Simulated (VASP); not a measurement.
Runs of VASP 6.6.1 on SiO2. The typed cell holds 9 atoms: a = 4.941 Å, b = 5.043 Å, c = 5.623 Å, α = 90.97°, β = 89.50°, γ = 119.30°. 

| k mesh | gap on the mesh (eV) | pressure (GPa) | largest force (eV/Å) |
| --- | --- | --- | --- |
| 6 × 4 × 4 | 5.33 | 11.2 | 14.22 |
| 4 × 4 × 4 | 5.33 | 11.2 | 14.22 |
| 4 × 4 × 2 | 5.33 | 11.2 | 14.22 |
| 2 × 2 × 2 | 5.33 | 11.1 | 14.22 |
| 2 × 2 × 1 | 5.37 | 11.0 | 14.22 |
| 1 × 1 × 1 | 5.44 | (b) | (a) |

Alike in all rows: task single point; level PBE; potentials or basis VASP PAW PBE potentials, release 64 (Si, O); no spin polarisation; cell as given; cutoff (eV) 520; smearing gaussian 0.02 eV.

Question: Fill in the values left out.

Answer: (a) 13.94; (b) 10.5.

Caveats: some runs use coarse meshes; forces of over 1 eV/Å act on the atoms, so gaps and moduli don't describe the material at rest.

A k mesh can miss the band edges.

Run times: 6 timed runs behind this (PBE single point; inputs of 9 atoms) took 6 s to 1.7 min of wall time each (median 30 s), on one MPI rank of Intel Xeon 6975P-C (Granite Rapids). The hosts were shared with other jobs, which can slow a run.
